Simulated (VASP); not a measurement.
## Fe: single point with BLYP

The system is Fe.

```
Fe
1.0
     0.00000    2.47172    2.47172
     2.47172    0.00000    2.47172
     2.47172    2.47172    0.00000
Fe
2
Direct
  0.12500 0.12500 0.12500
  0.87500 0.87500 0.87500
```

```json
{"Program": "VASP 6.6.1", "Task": "single point", "Functional": "BLYP", "Potentials or basis": "VASP PAW PBE potentials, release 64 (Fe)", "Cutoff": "520 eV", "k mesh": "12 × 12 × 12", "Occupations": "fermi-dirac, width 0.1 eV", "Spin": "no spin polarisation", "Dipole correction": "no", "Further INCAR settings": "ALGO = Normal; EDIFF = 1e-06; NBANDS = 15"}
```

```json
{"Pressure": "-0.8 GPa", "Band gap on the k mesh": "zero (band 8 reaches 3.96 eV, above the bottom of band 9 at 3.32 eV)"}
```

Levels at points of the mesh, in eV from the Fermi level:
| k point | band 5 | band 6 | band 7 | band 8 | band 9 | band 10 | band 11 | band 12 |
| --- | --- | --- | --- | --- | --- | --- | --- | --- |
| (0.00, 0.00, 0.00) | -2.33 | -2.33 | -0.39 | -0.39 | -0.39 | 1.14 | 1.14 | 13.97 |
| (0.50, 0.00, 0.00) | -2.35 | -2.35 | -0.89 | 0.15 | 0.15 | 0.90 | 0.90 | 2.33 |
| (0.50, 0.50, 0.00) | -1.35 | -1.35 | -0.70 | -0.70 | 1.09 | 1.09 | 2.67 | 2.67 |

It took 65 s on 1 thread of Intel(R) Xeon(R) Platinum 8259CL CPU @ 2.50GHz (Skylake/Cascade Lake), with other jobs on the host, peak memory 0.17 GiB.

Caveat: the PAW data sets were made with another functional, which shifts forces and pressure a little; the run has no spin polarisation. Spin polarisation is off, so any magnetic state and its effect on volume and gap are missing.
